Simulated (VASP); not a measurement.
# Rh (Im-3m) in VASP: notebook, part 2 of 2

VASP 6.6.1. Earlier steps stand in the parts before.

**3. Single point, LDA**

This run uses another cell than the first one, of 13.64 Å³/atom.

INCAR

```
PREC = Accurate
ENCUT = 500
EDIFF = 1E-6
ISMEAR = -1
SIGMA = 0.15
LREAL = False
LASPH = True
NELM = 120
ALGO = Normal
ISIF = 2
LWAVE = False
LCHARG = False
NBANDS = 14
GGA_COMPAT = False
```

KPOINTS

```
regular mesh
0
Gamma
  16 16 16
```

POSCAR

```
Rh
1.0
   -1.5052523266      1.5052523266      1.5052523266
    1.5052523266     -1.5052523266      1.5052523266
    1.5052523266      1.5052523266     -1.5052523266
Rh
1
Direct
    0.0000000000      0.0000000000      0.0000000000
```

Potentials or basis: VASP PAW LDA potentials, release 64 (Rh_pv).

Run with:

```console
cat potpaw_LDA.64/Rh_pv/POTCAR > POTCAR
mpirun -np 1 vasp_std > vasp.out
```

Wall time 20 s (1 thread of Intel Xeon 8481C, shared host); peak memory 0.14 GiB.

It converged, with:

- Free energy: -8.3627 eV
- Pressure: 0.9 GPa
- Band gap on the k mesh: zero (an odd number of electrons rules out a gap without spin polarisation)

Levels at points of the mesh, in eV from the Fermi level:
```tsv
k point	band 5	band 6	band 7	band 8	band 9	band 10	band 11	band 12
(0.00, 0.00, 0.00)	-3.07	-3.07	-3.07	-0.50	-0.50	18.43	18.43	18.43
(0.50, 0.00, 0.00)	-4.65	-0.56	-0.12	1.25	1.67	9.57	14.58	18.60
(0.50, 0.50, 0.50)	-6.11	1.13	1.13	1.13	9.49	9.49	9.49	19.63
```

**4. Relaxation of cell and atoms, LDA**

This run uses another cell than the first one, of 13.80 Å³/atom.

INCAR

```
PREC = Accurate
ENCUT = 500
EDIFF = 1E-7
ISMEAR = 0
SIGMA = 0.1
LREAL = F
LASPH = T
NELM = 120
ALGO = Normal
ISIF = 3
LWAVE = F
LCHARG = F
IBRION = 2
NSW = 100
EDIFFG = -0.002
GGA_COMPAT = F
NELMIN = 4
```

KPOINTS

```
Automatic mesh
0
Gamma
  16 16 16
```

POSCAR

```
Rh
1.0
   -1.5110298079      1.5110298079      1.5110298079
    1.5110298079     -1.5110298079      1.5110298079
    1.5110298079      1.5110298079     -1.5110298079
Rh
1
Direct
    0.0000000000      0.0000000000      0.0000000000
```

Potentials or basis: VASP PAW LDA potentials, release 64 (Rh_pv).

Run with:

```console
cat potpaw_LDA.64/Rh_pv/POTCAR > POTCAR
mpirun -np 1 vasp_std > vasp.out
```

OUTCAR:

```text
PREC = Accurate
   ENCUT = 500
   EDIFF = 1E-7
   ISMEAR = 0
   LREAL = F
   LASPH = T
   NELM = 120
   ISIF = 3
   IBRION = 2
   NSW = 100
   EDIFFG = -0.002
   NELMIN = 4

 ion  position               nearest neighbor table
   1  0.000  0.000  0.000-

  LATTYP: Found a body centered cubic cell.
 ALAT       =     3.0220596158

  Lattice vectors:

 A1 = (  -1.5110298079,   1.5110298079,   1.5110298079)
 A2 = (   1.5110298079,  -1.5110298079,   1.5110298079)
 A3 = (   1.5110298079,   1.5110298079,  -1.5110298079)

Analysis of symmetry for initial positions (statically):
=====================================================================
 Subroutine PRICEL returns:
 Original cell was already a primitive cell.

 Routine SETGRP: Setting up the symmetry group for a
[... 318 lines left out ...]

 val. band max:       11.6674250786   @ k =   0.2500   0.2500   0.2500
 cond. band min:      11.6783951070   @ k =  -0.4375   0.5000   0.3125
 fundamental gap:      0.0109700284
 Fermi energy:        11.6729730069

 k-point     1 :       0.0000    0.0000    0.0000
  band No.  band energies     occupation
      1     -34.1571      2.00000
      2     -34.1571      2.00000
      3     -34.1571      2.00000
      4       3.7755      2.00000
      5       8.6387      2.00000
      6       8.6387      2.00000
      7       8.6387      2.00000
      8      11.2198      2.00000
      9      11.2198      2.00000
     10      30.1386      0.00000
     11      30.1386      0.00000
[... 309 lines left out ...]
 k-point    24 :       0.2500    0.1875    0.0000
  band No.  band energies     occupation
      1     -34.7713      2.00000
      2     -34.4131      2.00000
      3     -34.2231      2.00000
      4       6.6009      2.00000
      5       7.5775      2.00000
      6       8.7097      2.00000
      7      10.7570      2.00000
      8      11.7127      0.57379
      9      14.0926      0.00000
     10      25.0252      0.00000
     11      26.5167      0.00000

 [... further k-points ...]
[... 5 lines left out ...]
  --------------------------------------------------------------------------------------
  -------------------------------------------------------------------------------------
  Total       -0.0019013     -0.0019013     -0.0019013      0.0000000      0.0000000      0.0000000
  in kB       -0.2234340     -0.2234340     -0.2234340      0.0000000      0.0000000      0.0000000
  external PRESSURE =      -0.2234340 kB  Pullay stress =       0.0000000 kB
[... 16 lines left out ...]
  FREE ENERGIE OF THE ION-ELECTRON SYSTEM (eV)
  ---------------------------------------------------
  free  energy   TOTEN  =        -8.2859633566 eV

  energy  without entropy=       -8.2709954439  energy(sigma->0) =       -8.27847940

 reached required accuracy - stopping structural energy minimisation
```

OSZICAR:

```text
N       E                     dE             d eps       ncg     rms          rms(c)
DAV:   1     0.112436364382E+03    0.11244E+03   -0.92147E+03  3209   0.142E+03
DAV:   2    -0.725043737243E+01   -0.11969E+03   -0.11535E+03  3322   0.383E+02
[... 33 lines left out ...]
   4 F= -.82859633E+01 E0= -.82784817E+01  d E =-.181819E-02
       N       E                     dE             d eps       ncg     rms          rms(c)
DAV:   1    -0.828598500601E+01   -0.21675E-04   -0.33244E-04  3304   0.304E-01    0.340E-02
DAV:   2    -0.828596358515E+01    0.21421E-04   -0.55516E-05  3280   0.111E-01    0.586E-03
DAV:   3    -0.828596334142E+01    0.24374E-06   -0.68780E-07  3355   0.113E-02    0.322E-03
DAV:   4    -0.828596335656E+01   -0.15146E-07   -0.15105E-07  2770   0.487E-03
   5 F= -.82859634E+01 E0= -.82784794E+01  d E =-.867658E-08
```

CONTCAR:

```text
Rh
   1.00000000000000
    -1.5049347211896007    1.5049347211896007    1.5049347211896007
     1.5049347211896007   -1.5049347211896007    1.5049347211896007
     1.5049347211896007    1.5049347211896007   -1.5049347211896007
  Rh
     1
Direct
     1.0000000000000000    1.0000000000000000    1.0000000000000000

  0.00000000E+00  0.00000000E+00  0.00000000E+00
```

Wall time 42 s (1 thread of Intel Xeon 8481C, shared host); peak memory 0.14 GiB.

Results:

```
Free energy                           : -8.2860 eV
Relaxed volume                        : 13.63 Å³/atom
Relaxed cell                          : a = 2.607 Å, b = 2.607 Å, c = 2.607 Å, α = 109.47°, β = 109.47°, γ = 109.47°
Space group after relaxing (to 0.1 Å) : Im-3m (No. 229)
Energy gained by relaxing             : 1.8 meV/atom
Ionic steps                           : 5
Pressure after relaxing               : 0.0 GPa
Band gap on the k mesh                : zero (an odd number of electrons rules out a gap without spin polarisation)
```

Step by step:
```
step  energy change (eV)  largest force (eV/Å)  pressure (GPa)  volume (Å³)
   1              0.0000                0.0000           -3.43        13.80
   2              0.0102                0.0000            9.62        13.22
   3             -0.0018                0.0000           -0.04        13.63
   4             -0.0018                0.0000            0.03        13.63
   5             -0.0018                0.0000           -0.02        13.63
```

Final structure:
```yaml
crystal:
  lattice:
    - [-1.50493, 1.50493, 1.50493]
    - [1.50493, -1.50493, 1.50493]
    - [1.50493, 1.50493, -1.50493]
  atoms:
    - { symbol: Rh, position: [0.00000, 0.00000, 0.00000] }
```

Levels at points of the mesh, in eV from the Fermi level:
| k point | band 3 | band 4 | band 5 | band 6 | band 7 | band 8 | band 9 | band 10 | band 11 |
| --- | --- | --- | --- | --- | --- | --- | --- | --- | --- |
| (0.00, 0.00, 0.00) | -45.83 | -7.90 | -3.03 | -3.03 | -3.03 | -0.45 | -0.45 | 18.47 | 18.47 |
| (0.50, 0.00, 0.00) | -45.83 | -6.06 | -4.62 | -0.52 | -0.08 | 1.29 | 1.70 | 9.62 | 14.62 |
| (0.50, 0.50, 0.50) | -46.39 | -6.07 | -6.07 | 1.16 | 1.16 | 1.16 | 9.53 | 9.53 | 9.53 |

**5. The runs side by side**

| task | cell | smearing | gap on the mesh (eV) | pressure (GPa) |
| --- | --- | --- | --- | --- |
| single point | a = 2.604 Å, angles 109.5°, 1 atom | gaussian 0.1 eV | none | 0.9 |
| single point | a = 2.607 Å, angles 109.5°, 1 atom | fermi-dirac 0.15 eV | none | 0.9 |
| relaxation of cell and atoms | relaxed from a = 2.617 Å, angles 109.5°, 1 atom | gaussian 0.1 eV | none | 0.0 |

Alike in all rows: level LDA; potentials or basis VASP PAW LDA potentials, release 64 (Rh_pv); no spin polarisation; k mesh 16 × 16 × 16; cutoff (eV) 500.

Absolute energies hang on the potentials; compare differences alone.
